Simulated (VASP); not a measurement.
# HfTi2Si2: relaxation of cell and atoms with PBE

The system is HfTi2Si2.

```
Hf Ti Si
1.0
     5.09843    0.00000    0.00000
     0.00000    5.09843    0.00000
     0.00000    0.00000    5.06909
Hf Ti Si
1 2 2
Cartesian
  0.0000 0.0000 0.0000
  0.0000 2.5492 0.0000
  2.5492 0.0000 0.0000
  2.5492 2.5492 0.0000
  0.0000 0.0000 2.5345
```

The cell was generated, and may not be a known phase.

| Item | Value |
| --- | --- |
| Program | VASP 6.6.1 |
| Task | relaxation of cell and atoms |
| Functional | PBE |
| Potentials or basis | VASP PAW PBE potentials, release 64 (Hf_pv, Ti_sv, Si) |
| Cutoff | 600 eV |
| k mesh | 8 × 8 × 8 |
| Occupations | gaussian, width 0.1 eV |
| Spin | no spin polarisation |
| Dipole correction | no |
| Further INCAR settings | ALGO = Fast; EDIFF = 1e-07; IBRION = 2; EDIFFG = -0.01; NSW = 100; ISIF = 3 |

The relaxed volume is 26.51 Å³/atom. The relaxed cell is a = 5.113 Å, b = 5.113 Å, c = 5.070 Å, α = 90.00°, β = 90.00°, γ = 90.00°. The space group after relaxing (to 0.1 Å) is P4/mmm (No. 123). The energy gained by relaxing is 0.4 meV/atom, the ionic steps are 4 and the pressure after relaxing is 0.0 GPa. The band gap on the k mesh is zero (bands 21 and 22 overlap by 0.96 eV).

The path:
| step | energy change (eV) | largest force (eV/Å) | pressure (GPa) | volume (Å³) |
| --- | --- | --- | --- | --- |
| 1 | 0.0000 | 0.0000 | 0.37 | 131.77 |
| 2 | -0.0015 | 0.0000 | -0.17 | 132.93 |
| 3 | -0.0018 | 0.0000 | -0.05 | 132.67 |
| 4 | -0.0018 | 0.0000 | 0.01 | 132.54 |

Final structure:
```cif
data_structure
_symmetry_space_group_name_H-M 'P 1'
_symmetry_Int_Tables_number 1
_cell_length_a 5.1127
_cell_length_b 5.1127
_cell_length_c 5.0703
_cell_angle_alpha 90.000
_cell_angle_beta 90.000
_cell_angle_gamma 90.000
_cell_volume 132.54
loop_
_atom_site_label
_atom_site_type_symbol
_atom_site_fract_x
_atom_site_fract_y
_atom_site_fract_z
_atom_site_occupancy
Hf1 Hf 0.00000 0.00000 0.00000 1
Ti1 Ti 0.00000 0.50000 0.00000 1
Ti2 Ti 0.50000 0.00000 0.00000 1
Si1 Si 0.50000 0.50000 0.00000 1
Si2 Si 0.00000 0.00000 0.50000 1
```

Levels at points of the mesh, in eV from the Fermi level:
| k point | band 17 | band 18 | band 19 | band 20 | band 21 | band 22 | band 23 | band 24 | band 25 |
| --- | --- | --- | --- | --- | --- | --- | --- | --- | --- |
| (0.00, 0.00, 0.00) | -1.25 | -1.25 | -1.15 | -1.15 | -0.93 | 0.63 | 0.70 | 0.93 | 1.15 |
| (0.50, 0.00, 0.00) | -1.36 | -1.13 | -0.96 | -0.80 | -0.57 | 0.62 | 0.76 | 0.88 | 1.21 |
| (0.50, 0.50, 0.00) | -1.04 | -0.92 | -0.92 | 0.09 | 0.55 | 0.55 | 0.69 | 0.69 | 1.03 |
| (0.00, 0.00, 0.50) | -2.11 | -1.50 | -1.48 | -0.71 | -0.71 | -0.40 | 0.80 | 0.80 | 1.04 |
| (0.50, 0.00, 0.50) | -2.02 | -1.92 | -1.31 | 0.00 | 0.24 | 0.46 | 0.68 | 0.78 | 1.01 |
| (0.50, 0.50, 0.50) | -1.81 | -1.81 | -1.69 | 0.48 | 0.49 | 0.49 | 0.68 | 0.94 | 1.03 |

It took 27 min on 1 thread of Intel(R) Xeon(R) 6975P-C (Granite Rapids), on a shared host, peak memory 0.51 GiB.

Caveat: spin-orbit coupling is left out, which moves the levels of the heavy elements.
